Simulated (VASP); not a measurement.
**Mg: relaxation of cell and atoms with PBEsol**

Mg:

```xyz
2
Lattice="2.6355 0.0000 0.0000 -1.3178 2.2824 0.0000 0.0000 0.0000 4.3042" Properties=species:S:1:pos:R:3 pbc="T T T"
Mg    0.0000    1.5216    1.0761
Mg    1.3178    0.7608    3.2282
```

```yaml
Program: VASP 6.6.1
Task: relaxation of cell and atoms
Functional: PBEsol
Potentials_or_basis: VASP PAW PBE potentials, release 64 (Mg)
Cutoff: 600 eV
k_mesh: 12 × 12 × 6
Occupations: gaussian, width 0.1 eV
Spin: no spin polarisation
Dipole_correction: no
Further_INCAR_settings: ALGO = Normal; EDIFF = 1e-07; IBRION = 2; EDIFFG = -0.05; NSW = 80; ISIF = 3
```

| Item | Value |
| --- | --- |
| Relaxed volume | 22.33 Å³/atom |
| Relaxed cell | a = 3.181 Å, b = 3.181 Å, c = 5.098 Å, α = 90.00°, β = 90.00°, γ = 120.00° |
| Space group after relaxing (to 0.1 Å) | P6_3/mmc (No. 194) |
| Energy gained by relaxing | 1164.4 meV/atom |
| Ionic steps | 7 |
| Pressure after relaxing | 0.3 GPa |
| Band gap on the k mesh | zero (bands 2 and 3 overlap by 2.09 eV) |

The path:
| step | energy change (eV) | largest force (eV/Å) | pressure (GPa) | volume (Å³) |
| --- | --- | --- | --- | --- |
| 1 | 0.0000 | 0.0000 | 61.62 | 25.89 |
| 2 | -2.2856 | 0.0000 | -2.90 | 49.39 |
| 3 | -2.3243 | 0.0000 | 1.12 | 43.73 |
| 4 | -2.3285 | 0.0000 | -0.12 | 45.13 |
| 5 | -2.3283 | 0.0000 | 0.26 | 44.68 |
| 6 | -2.3286 | 0.0000 | 0.26 | 44.67 |
| 7 | -2.3288 | 0.0000 | 0.27 | 44.67 |

Final structure:
```yaml
crystal:
  lattice:
    - [3.18076, 0.00000, 0.00000]
    - [-1.59038, 2.75462, 0.00000]
    - [0.00000, 0.00000, 5.09801]
  atoms:
    - { symbol: Mg, position: [0.33333, 0.66667, 0.25000] }
    - { symbol: Mg, position: [0.66667, 0.33333, 0.75000] }
```

Levels at points of the mesh, in eV from the Fermi level:
| k point | band 1 | band 2 | band 3 | band 4 | band 5 | band 6 |
| --- | --- | --- | --- | --- | --- | --- |
| (0.00, 0.00, 0.00) | -6.97 | -1.58 | -1.04 | 11.03 | 11.03 | 11.17 |
| (0.50, 0.00, 0.00) | -2.15 | -2.12 | 2.80 | 3.13 | 3.52 | 3.90 |
| (0.00, 0.00, 0.50) | -5.53 | -5.53 | 5.39 | 5.39 | 11.79 | 11.79 |
| (0.50, 0.00, 0.50) | -1.07 | -1.07 | -0.38 | -0.38 | 8.20 | 8.20 |

Wall time 41 s on 1 thread of Intel Xeon 8481C, on a shared host, peak memory 0.16 GiB.

Caveat: the volume moved by over 15 % at a fixed basis, so the end points are rough; the PAW data sets were made with another functional, which shifts forces and pressure a little.
